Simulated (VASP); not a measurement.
BePd, 2 atoms in the cell. It takes space group P4/mmm (No. 123, tetragonal). The conventional cell has a = 2.700 Å, b = 2.700 Å, c = 2.588 Å, α = 90.00°, β = 90.00°, γ = 90.00°. Be (site symmetry 4/mmm) has 8 Pd at 2.31 Å and 6 Be at 2.59 to 2.70 Å within 3.0 Å. Pd (site symmetry 4/mmm) has 8 Be at 2.31 Å and 6 Pd at 2.59 to 2.70 Å within 3.0 Å.  This cell differs from its parent crystal: strain -0.040 along x and y, -0.080 along z.

| Quantity | Value |
| --- | --- |
| Program | VASP 6.6.1 |
| Task | single point |
| Functional | r2SCAN |
| Potentials or basis | VASP PAW PBE potentials, release 64 (Be, Pd) |
| Cutoff | 520 eV |
| k mesh | 16 × 16 × 16 |
| Occupations | gaussian, width 0.15 eV |
| Spin | no spin polarisation |
| Dipole correction | no |
| Further INCAR settings | ALGO = Normal; EDIFF = 1e-06; NBANDS = 13 |

Potentials or basis: VASP PAW PBE potentials, release 64 (Be, Pd).

Command:

```console
$ cat potpaw_PBE.64/Be/POTCAR potpaw_PBE.64/Pd/POTCAR > POTCAR
$ cp INCAR.step1 INCAR
$ mpirun -np 1 vasp_std > vasp.out
$ cp INCAR.step2 INCAR
$ mpirun -np 1 vasp_std > vasp.out
```

Hardware: 1 thread of Intel(R) Xeon(R) Platinum 8488C (Sapphire Rapids), with other jobs on the host.

Problem. Estimate the wall time of this run.

Solution. It took 2.3 min on 1 thread of Intel(R) Xeon(R) Platinum 8488C (Sapphire Rapids) (shared host), peak memory 0.21 GiB. Counts: k points 405.
